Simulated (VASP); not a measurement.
# K4Mg3MnF12 (P4/mmm) in VASP: single point with PBEsol

Aim: the single point of K4Mg3MnF12 with PBEsol.

Everything below comes from runs of VASP 6.6.1. Logs are shortened: lines on timing, memory, paths and dates and some standing lists are left out, and cuts for length are marked.

**1. The cell of the first run**

The structure is tetragonal, space group P4/mmm (No. 123). The conventional cell has a = 5.642 Å, b = 5.642 Å, c = 7.979 Å, α = 90.00°, β = 90.00°, γ = 90.00°. Within 3.7 Å of K (site symmetry 2mm) lie 12 F at 2.81 to 2.84 Å and 6 Mg at 3.44 to 3.47 Å and 2 Mn at 3.47 Å. Within 2.7 Å of Mn (site symmetry 4/mmm) lie 6 F at 2.06 to 2.07 Å. Within 2.6 Å of Mg (site symmetry 4/mmm) lie 6 F at 1.92 to 2.00 Å. Within 2.6 Å of Mg (site symmetry 4/mmm) lie 6 F at 1.93 to 2.01 Å. Mg (site symmetry 4/mmm) has 6 F at 1.98 to 1.99 Å within 2.6 Å. Within 2.6 Å of F (site symmetry m2m) lie 1 Mg at 1.93 Å and 1 Mn at 2.06 Å. F (site symmetry m2m) has 2 Mg at 1.99 to 2.00 Å within 2.6 Å. Within 2.6 Å of F (site symmetry 4mm) lie 1 Mg at 1.92 Å and 1 Mn at 2.07 Å.

**2. Single point, PBEsol, collinear spin, ferromagnetic start**

Input file INCAR:

```
  PREC = Accurate
  ENCUT = 520
  EDIFF = 1E-6
  ISMEAR = 0
  SIGMA = 0.05
  LREAL = Auto
  LASPH = T
  NELM = 150
  ALGO = Normal
  ISIF = 2
  LWAVE = F
  LCHARG = F
  ISPIN = 2
  MAGMOM = 0 0 0 0 4.5 0 0 0 0 0 0 0 0 0 0 0 0 0 0 0
  LORBIT = 11
  NUPDOWN = 4.5
  LMAXMIX = 4
  GGA = PS
  NBANDS = 90
```

Input file KPOINTS:

```
Automatic mesh
0
Gamma
  3 3 2
```

Input file POSCAR:

```
K4Mg3MnF12
1.0
    3.9897000000      3.9897000000      0.0000000000
   -3.9897000000      3.9897000000      0.0000000000
    0.0000000000      0.0000000000      7.9794000000
K Mn Mg F
4 1 3 12
Direct
    0.5000000000      0.0000000000      0.2525222559
    0.5000000000      0.0000000000      0.7474777441
    0.0000000000      0.5000000000      0.2525222559
    0.0000000000      0.5000000000      0.7474777441
    0.0000000000      0.0000000000      1.0000000000
    0.0000000000      0.0000000000      0.5000000000
    0.5000000000      0.5000000000      1.0000000000
    0.5000000000      0.5000000000      0.5000000000
    0.2579598194      0.7420401806      1.0000000000
    0.2504529799      0.7495470201      0.5000000000
    0.7420401806      0.2579598194      1.0000000000
    0.7495470201      0.2504529799      0.5000000000
    0.2579598194      0.2579598194      1.0000000000
    0.2504529799      0.2504529799      0.5000000000
    0.7420401806      0.7420401806      1.0000000000
    0.7495470201      0.7495470201      0.5000000000
    0.0000000000      0.0000000000      0.2589899289
    0.0000000000      0.0000000000      0.7410100711
    0.5000000000      0.5000000000      0.2516091629
    0.5000000000      0.5000000000      0.7483908371
```

Potentials or basis: VASP PAW PBE potentials, release 64 (K_sv, Mn_pv, Mg, F).

The run is started by

```console
> cat potpaw_PBE.64/K_sv/POTCAR potpaw_PBE.64/Mn_pv/POTCAR potpaw_PBE.64/Mg/POTCAR potpaw_PBE.64/F/POTCAR > POTCAR
> mpirun -np 1 vasp_std > vasp.out
```

OUTCAR:

```text
PREC = Accurate
   ENCUT = 520
   EDIFF = 1E-6
   ISMEAR = 0
   LREAL = Auto
   LASPH = T
   NELM = 150
   ISIF = 2
   ISPIN = 2
   LORBIT = 11
   NUPDOWN = 4.5
   GGA = PS

 ion  position               nearest neighbor table
   1  0.500  0.000  0.253-  10 2.81  12 2.81  14 2.81  16 2.81  19 2.82  19 2.82  17 2.82  17 2.82
                            13 2.84  11 2.84  15 2.84   9 2.84   8 3.44   6 3.44   6 3.44   8 3.44
   2  0.500  0.000  0.747-  10 2.81  12 2.81  14 2.81  16 2.81  20 2.82  20 2.82  18 2.82  18 2.82
                            13 2.84  11 2.84  15 2.84   9 2.84   8 3.44   6 3.44   6 3.44   8 3.44
   3  0.000  0.500  0.253-  10 2.81  12 2.81  14 2.81  16 2.81  19 2.82  19 2.82  17 2.82  17 2.82
                            13 2.84  11 2.84  15 2.84   9 2.84   6 3.44   6 3.44   8 3.44   8 3.44
   4  0.000  0.500  0.747-  10 2.81  12 2.81  14 2.81  16 2.81  20 2.82  20 2.82  18 2.82  18 2.82
                            13 2.84  11 2.84  15 2.84   9 2.84   6 3.44   6 3.44   8 3.44   8 3.44
   5  0.000  0.000  0.000-   9 2.06  11 2.06  13 2.06  15 2.06  17 2.07  18 2.07   3 3.47   4 3.47
                             1 3.47   2 3.47   3 3.47   4 3.47   1 3.47   2 3.47
   6  0.000  0.000  0.500-  17 1.92  18 1.92  14 2.00  16 2.00  10 2.00  12 2.00   3 3.44   4 3.44
                             1 3.44   2 3.44   3 3.44   4 3.44   1 3.44   2 3.44
   7  0.500  0.500  0.000-   9 1.93  11 1.93  13 1.93  15 1.93  19 2.01  20 2.01   3 3.47   4 3.47
                             1 3.47   2 3.47   1 3.47   2 3.47   3 3.47   4 3.47
   8  0.500  0.500  0.500-  19 1.98  20 1.98  14 1.99  16 1.99  10 1.99  12 1.99   3 3.44   4 3.44
                             1 3.44   2 3.44   1 3.44   2 3.44   3 3.44   4 3.44
   9  0.258  0.742  0.000-   7 1.93   5 2.06   3 2.84   4 2.84   1 2.84   2 2.84
  10  0.250  0.750  0.500-   8 1.99   6 2.00   3 2.81   4 2.81   1 2.81   2 2.81
  11  0.742  0.258  0.000-   7 1.93   5 2.06   3 2.84   4 2.84   1 2.84   2 2.84
  12  0.750  0.250  0.500-   8 1.99   6 2.00   3 2.81   4 2.81   1 2.81   2 2.81
  13  0.258  0.258  0.000-   7 1.93   5 2.06   3 2.84   4 2.84   1 2.84   2 2.84
  14  0.250  0.250  0.500-   8 1.99   6 2.00   3 2.81   4 2.81   1 2.81   2 2.81
  15  0.742  0.742  0.000-   7 1.93   5 2.06   3 2.84   4 2.84   1 2.84   2 2.84
  16  0.750  0.750  0.500-   8 1.99   6 2.00   3 2.81   4 2.81   1 2.81   2 2.81
  17  0.000  0.000  0.259-   6 1.92   5 2.07   1 2.82   3 2.82   3 2.82   1 2.82
  18  0.000  0.000  0.741-   6 1.92   5 2.07   2 2.82   4 2.82   4 2.82   2 2.82
  19  0.500  0.500  0.252-   8 1.98   7 2.01   1 2.82   3 2.82   1 2.82   3 2.82
  20  0.500  0.500  0.748-   8 1.98   7 2.01   2 2.82   4 2.82   2 2.82   4 2.82

  LATTYP: Found a simple tetragonal cell.
 ALAT       =     5.6422878498
 C/A-ratio  =     1.4142135624

  Lattice vectors:

 A1 = (   3.9897000000,   3.9897000000,   0.0000000000)
 A2 = (  -3.9897000000,   3.9897000000,   0.0000000000)
 A3 = (   0.0000000000,   0.0000000000,   7.9794000000)

Analysis of symmetry for initial positions (statically):
=====================================================================
 Subroutine PRICEL returns:
 Original cell was already a primitive cell.

 Routine SETGRP: Setting up the symmetry group for a
 simple tetragonal supercell.

 Subroutine GETGRP returns: Found 16 space group operations
 (whereof 16 operations were pure point group operations)
 out of a pool of 16 trial point group operations.

The static configuration has the point symmetry D_4h.

Analysis of symmetry for dynamics (positions and initial velocities):
=====================================================================
 Subroutine PRICEL returns:
 Original cell was already a primitive cell.

 Routine SETGRP: Setting up the symmetry group for a
 simple tetragonal supercell.

 Subroutine GETGRP returns: Found 16 space group operations
 (whereof 16 operations were pure point group operations)
 out of a pool of 16 trial point group operations.

The dynamic configuration has the point symmetry D_4h.

Analysis of structural, dynamic, and magnetic symmetry:
=====================================================================
 Subroutine PRICEL returns:
 Original cell was already a primitive cell.

 Routine SETGRP: Setting up the symmetry group for a
 simple tetragonal supercell.

 Subroutine GETGRP returns: Found 16 space group operations
 (whereof 16 operations were pure point group operations)
 out of a pool of 16 trial point group operations.

The overall configuration has the point symmetry D_4h.

 Subroutine INISYM returns: Found 16 space group operations
 (whereof 16 operations are pure point group operations),
 and found     1 'primitive' translations

----------------------------------------------------------------------------------------

                                     Primitive cell

  volume of cell :     254.0275

  direct lattice vectors                    reciprocal lattice vectors
     3.989700000  3.989700000  0.000000000     0.125322706  0.125322706  0.000000000
    -3.989700000  3.989700000  0.000000000    -0.125322706  0.125322706  0.000000000
     0.000000000  0.000000000  7.979400000     0.000000000  0.000000000  0.125322706

  length of vectors
     5.642287850  5.642287850  7.979400000     0.177233070  0.177233070  0.125322706

  position of ions in fractional coordinates (direct lattice)
     0.500000000  0.000000000  0.252522256
     0.500000000  0.000000000  0.747477744
[... 77 lines left out ...]
   number of dos      NEDOS =    301   number of ions     NIONS =     20
   total plane-waves  NPLWV = 105840
   dimension x,y,z NGX =    42 NGY =   42 NGZ =   60
   dimension x,y,z NGXF=    84 NGYF=   84 NGZF=  120
   ions per type =               4   1   3  12
   NGX,Y,Z   is equivalent  to a cutoff of  12.37, 12.37, 12.50 a.u.
   NGXF,Y,Z  is equivalent  to a cutoff of  24.75, 24.75, 25.00 a.u.
 SYSTEM =  unknown system
   PREC   = accura    normal or accurate (medium, high low for compatibility)
   ISTART =      0    job   : 0-new  1-cont  2-samecut
   ICHARG =      2    charge: 1-file 2-atom 10-const
   ISPIN  =      2    spin polarized calculation?
   LNONCOLLINEAR =      F non collinear calculations
   LSORBIT =      F    spin-orbit coupling
   LASPH  =      T    aspherical Exc in radial PAW
   ENCUT  =  520.0 eV  38.22 Ry    6.18 a.u.  10.49 10.49 14.84*2*pi/ulx,y,z
   NELM   =    150;   NELMIN=  2; NELMDL= -5     # of ELM steps
   EDIFF  = 0.1E-05   stopping-criterion for ELM
   LREAL  =      T    real-space projection
   EDIFFG = 0.1E-04   stopping-criterion for IOM
   NSW    =      0    number of steps for IOM
   IBRION =     -1    ionic relax: 0-MD 1-quasi-New 2-CG
   NFREE  =      0    steps in history (QN), initial steepest desc. (CG)
   ISIF   =      2    stress and relaxation
   ISYM   =      2    0-nonsym 1-usesym 2-fastsym
   POTIM  = 0.5000    time-step for ionic-motion
   TEBEG  =    0.0;   TEEND  =   0.0 temperature during run
   PSTRESS=    0.0 pullay stress
   NELECT =     139.0000    total number of electrons
   NUPDOWN=       4.5000    fix difference up-down
   EMIN   =  10.00;   EMAX   =-10.00  energy-range for DOS
   EFERMI =   0.00;   METHOD = LEGACY
   ISMEAR =     0;   SIGMA  =   0.05  broadening in eV -4-tet -1-fermi 0-gaus
   EFERMI_NEDOS =   21; number of points for ismear=-14 and -15
   IALGO  =     38    algorithm
   IMIX   =      4    mixing-type and parameters
     AMIX     =   0.40;   BMIX     =  1.00
     AMIX_MAG =   1.60;   BMIX_MAG =  1.00
  volume/ion in A,a.u.               =      12.70        85.71
  Fermi-wavevector in a.u.,A,eV,Ry     =   1.339017  2.530376 24.394802  1.792967
  Thomas-Fermi vector in A             =   2.467442
   LORBIT       =     11    0 simple, 1 ext, 2 COOP (PROOUT), +10 PAW based schemes
   GGA     = PS    functional components
   LHFCALC =     F    Hartree Fock is set to
   AEXX    =    0.0000 exact exchange contribution
   IVDW    =     0    specifies the selected vdW correction
   LEPSILON=     F    determine dielectric tensor
   LRPA    =     F    only Hartree local field effects (RPA)
 spin polarized calculation
 Gauss-broadening in eV      SIGMA  =   0.05
  energy-cutoff  :      520.00
  volume of cell :      254.03
 maximum number of plane-waves:      6865
 NGX is ok and might be reduce to    42

 number of electron     138.9999921 magnetization       4.5000012

 Free energy of the ion-electron system (eV)
  ---------------------------------------------------
  ext. energy  EPLUGINS =         0.00000000
  ---------------------------------------------------
  free energy    TOTEN  =      -104.32849610 eV

  energy without entropy =     -104.31444126  energy(sigma->0) =     -104.32146868

 E-fermi :   4.8048     XC(G=0): -10.0654

 val. band max:        4.7762715725   @ k =   0.0000   0.0000   0.5000
 cond. band min:       2.7165836387   @ k =   0.0000   0.0000   0.0000
 fundamental gap:     -2.0596879338
 Fermi energy:         2.6585676061

 spin component 1

 k-point     1 :       0.0000    0.0000    0.0000
  band No.  band energies     occupation
      1     -46.7537      1.00000
      2     -46.5702      1.00000
      3     -46.5702      1.00000
      4     -27.0085      1.00000
      5     -26.9785      1.00000
      6     -26.9577      1.00000
[... 493 lines left out ...]
     80       9.5164      0.00000
     81       9.8478      0.00000
 Fermi energy:         4.8048255729

 spin component 2

 k-point     1 :       0.0000    0.0000    0.0000
  band No.  band energies     occupation
      1     -42.3335      1.00000
      2     -42.3335      1.00000
      3     -42.0729      1.00000
      4     -27.0083      1.00000
      5     -26.9785      1.00000
      6     -26.9578      1.00000
[... 493 lines left out ...]
     80       9.5567      0.00000
     81       9.8842      0.00000
 [bands above 81 left out]

------------------------ aborting loop because EDIFF is reached ----------------------------------------

  FORCE on cell =-STRESS in cart. coord.  units (eV):
  Direction    XX          YY          ZZ          XY          YZ          ZX
  --------------------------------------------------------------------------------------
  -------------------------------------------------------------------------------------
  Total        3.0810461      3.0810461      4.0227434      0.0000000      0.0000000      0.0000000
  in kB       19.4324728     19.4324728     25.3718537      0.0000000      0.0000000      0.0000000
  external PRESSURE =      21.4122665 kB  Pullay stress =       0.0000000 kB

 VOLUME and BASIS-vectors are now :
 -----------------------------------------------------------------------------
  energy-cutoff  :      520.00
  volume of cell :      254.03
      direct lattice vectors                 reciprocal lattice vectors
     3.989700000  3.989700000  0.000000000     0.125322706  0.125322706  0.000000000
    -3.989700000  3.989700000  0.000000000    -0.125322706  0.125322706  0.000000000
     0.000000000  0.000000000  7.979400000     0.000000000  0.000000000  0.125322706

 POSITION                                       TOTAL-FORCE (eV/Angst)
 -----------------------------------------------------------------------------------
      1.99485      1.99485      2.01498         0.000000      0.000000     -0.014649
      1.99485      1.99485      5.96442         0.000000      0.000000      0.014649
     -1.99485      1.99485      2.01498         0.000000      0.000000     -0.014649
     -1.99485      1.99485      5.96442         0.000000      0.000000      0.014649
      0.00000      0.00000      0.00000         0.000000      0.000000     -0.000000
      0.00000      0.00000      3.98970         0.000000      0.000000     -0.000000
[... 12 lines left out ...]
      0.00000      3.98970      2.00769         0.000000      0.000000     -0.018608
      0.00000      3.98970      5.97171         0.000000      0.000000      0.018608
 -----------------------------------------------------------------------------------
    total drift:                               -0.000000      0.000000      0.000000

  FREE ENERGIE OF THE ION-ELECTRON SYSTEM (eV)
  ---------------------------------------------------
  free  energy   TOTEN  =      -104.3284961034 eV

  energy  without entropy=     -104.3144412564  energy(sigma->0) =     -104.32146868

 total charge

# of ion       s       p       d       tot
------------------------------------------
    1        1.954   5.577   0.029   7.560
    2        1.954   5.577   0.029   7.560
    3        1.954   5.577   0.029   7.560
    4        1.954   5.577   0.029   7.560
    5        0.185   6.185   5.028  11.398
    6        0.134   0.173   0.087   0.394
[... 12 lines left out ...]
   19        1.728   4.395   0.000   6.123
   20        1.728   4.395   0.000   6.123
--------------------------------------------------
tot         29.151  81.688   5.402 116.241

 magnetization (x)

# of ion       s       p       d       tot
------------------------------------------
    1       -0.000   0.000  -0.000  -0.000
    2       -0.000   0.000  -0.000  -0.000
    3       -0.000   0.000  -0.000  -0.000
    4       -0.000   0.000  -0.000  -0.000
    5        0.016   0.019   4.069   4.103
    6        0.002   0.002   0.001   0.004
[... 12 lines left out ...]
   19        0.000   0.001   0.000   0.001
   20        0.000   0.001   0.000   0.001
--------------------------------------------------
tot          0.039   0.189   4.070   4.298
```

It took 9.6 min on 1 thread of Oxide Virtual Turin-like, shared host; peak memory 0.46 GiB.

What came out:

* Free energy: -104.3285 eV
* Pressure: 2.1 GPa
* Largest force: 0.307 eV/Å
* Net moment: 4.50 μB per cell
* Site moments: K -0.00; Mn +4.10; Mg +0.00, +0.01 (each value once); F +0.03, +0.00, +0.04 (each value once) μB
* Valence electrons inside the program's atomic spheres: K 7.56; Mn 11.40; Mg 0.39, 0.41, 0.38; F 6.11, 6.12 (each value once)

Forces on the atoms (eV/Å):
```
K    0.000  0.000 -0.015
K    0.000  0.000  0.015
K    0.000  0.000 -0.015
K    0.000  0.000  0.015
Mn   0.000  0.000  0.000
Mg   0.000  0.000  0.000
Mg   0.000  0.000  0.000
Mg   0.000  0.000  0.000
F   -0.307  0.000  0.000
F    0.005  0.000  0.000
F    0.307  0.000  0.000
F   -0.005  0.000  0.000
F    0.000 -0.307  0.000
F    0.000  0.005  0.000
F    0.000  0.307  0.000
F    0.000 -0.005  0.000
F    0.000  0.000 -0.091
F    0.000  0.000  0.091
F    0.000  0.000 -0.019
F    0.000  0.000  0.019
```

Caveat: the k points lie up to 0.39 Å⁻¹ apart; the PAW data sets were made with another functional, which shifts forces and pressure a little; the total moment is fixed, so each spin has its own Fermi level and the state may be an excited one; a cell with one magnetic atom can't hold antiferromagnetic order, which such compounds often take.
